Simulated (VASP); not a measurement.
SrCo3, 4 atoms in the cell. It takes space group Cmmm (No. 65, orthorhombic). Conventional cell: a = 5.638 Å, b = 5.695 Å, c = 4.007 Å, α = 90.00°, β = 90.00°, γ = 90.00°. Within 3.7 Å of Sr (site symmetry mmm) lie 12 Co at 2.82 to 2.85 Å. Co (site symmetry 2/m) has 8 Co at 2.82 to 2.85 Å and 4 Sr at 2.83 Å within 3.7 Å. Co (site symmetry mmm) has 4 Sr at 2.82 to 2.85 Å and 8 Co at 2.83 Å within 3.7 Å. 

- Program: VASP 6.6.1
- Task: single point
- Functional: PBE
- Potentials or basis: VASP PAW PBE potentials, release 64 (Sr_sv, Co)
- Cutoff: 520 eV
- k mesh: 8 × 8 × 8
- Occupations: gaussian, width 0.05 eV
- Spin: collinear spin, ferromagnetic start
- Starting moments: [0.0, 1.67, 1.67, 1.67] μB
- Dipole correction: no
- Further INCAR settings: ALGO = Normal; EDIFF = 1e-06; NBANDS = 30

Potentials or basis: VASP PAW PBE potentials, release 64 (Sr_sv, Co).

The run is started by

```sh
$ cat potpaw_PBE.64/Sr_sv/POTCAR potpaw_PBE.64/Co/POTCAR > POTCAR
$ mpirun -np 1 vasp_std > vasp.out
```

Hardware: 1 thread of Intel Xeon 6975P-C (shared host).

Task: How long does it take, and how much memory?

Result: It took 6.7 min on 1 thread of Intel Xeon 6975P-C (shared host), peak memory 0.41 GiB. Counts: scf iterations 17, k points 105.
